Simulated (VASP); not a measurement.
## Sn2GeO2: single point with PBE

The system is Sn2GeO2.

```
CELL_PARAMETERS angstrom
3.12314 0.00000 0.00000
-1.56157 2.70472 0.00000
0.00000 0.00000 11.15992
ATOMIC_POSITIONS crystal
Sn 0.66667 0.33333 0.38202
Sn 0.33333 0.66667 0.61798
Ge 0.00000 0.00000 0.00000
O 0.66667 0.33333 0.91789
O 0.33333 0.66667 0.08211
```

| Property | Result |
| --- | --- |
| Program | VASP 6.6.1 |
| Task | single point |
| Functional | PBE |
| Potentials or basis | VASP PAW PBE potentials, release 64 (Sn_d, Ge_d, O) |
| Cutoff | 600 eV |
| k mesh | 6 × 6 × 2 |
| Occupations | gaussian, width 0.1 eV |
| Spin | no spin polarisation |
| Dipole correction | no |
| Further INCAR settings | ALGO = Normal; EDIFF = 1e-06; NBANDS = 35 |

The pressure is 0.3 GPa and the largest force is 0.745 eV/Å. The band gap on the k mesh is zero (bands 27 and 28 overlap by 2.56 eV).

Forces in eV/Å, atoms in the order of the input:
```
Sn   0.000  0.000 -0.745
Sn   0.000  0.000  0.745
Ge   0.000  0.000  0.000
O    0.000  0.000 -0.121
O    0.000  0.000  0.121
```

Stress tensor (GPa, compression positive):
```
-1.53  0.00  0.00
 0.00 -1.53  0.00
 0.00  0.00  3.82
```

Levels at points of the mesh, in eV from the Fermi level:
| k point | band 23 | band 24 | band 25 | band 26 | band 27 | band 28 | band 29 | band 30 | band 31 | band 32 |
| --- | --- | --- | --- | --- | --- | --- | --- | --- | --- | --- |
| (0.00, 0.00, 0.00) | -4.41 | -4.41 | -3.85 | -3.70 | -0.94 | 1.40 | 2.66 | 6.83 | 6.83 | 7.15 |
| (0.50, 0.00, 0.00) | -4.27 | -4.13 | -3.78 | -3.48 | -3.38 | 0.83 | 1.14 | 2.40 | 3.36 | 4.17 |
| (0.00, 0.00, 0.50) | -4.45 | -4.41 | -4.41 | -2.88 | -1.38 | 1.79 | 2.41 | 6.83 | 6.83 | 7.47 |
| (0.50, 0.00, 0.50) | -4.45 | -3.82 | -3.78 | -3.68 | -3.32 | 0.67 | 1.39 | 2.32 | 3.36 | 4.16 |

It took 98 s on 1 thread of Intel Xeon 8481C, on a shared host, peak memory 0.27 GiB.

Caveat: the k points lie up to 0.39 Å⁻¹ apart, too coarse for converged energies and pressures of a metal; spin-orbit coupling is left out, which moves the levels of the heavy elements.
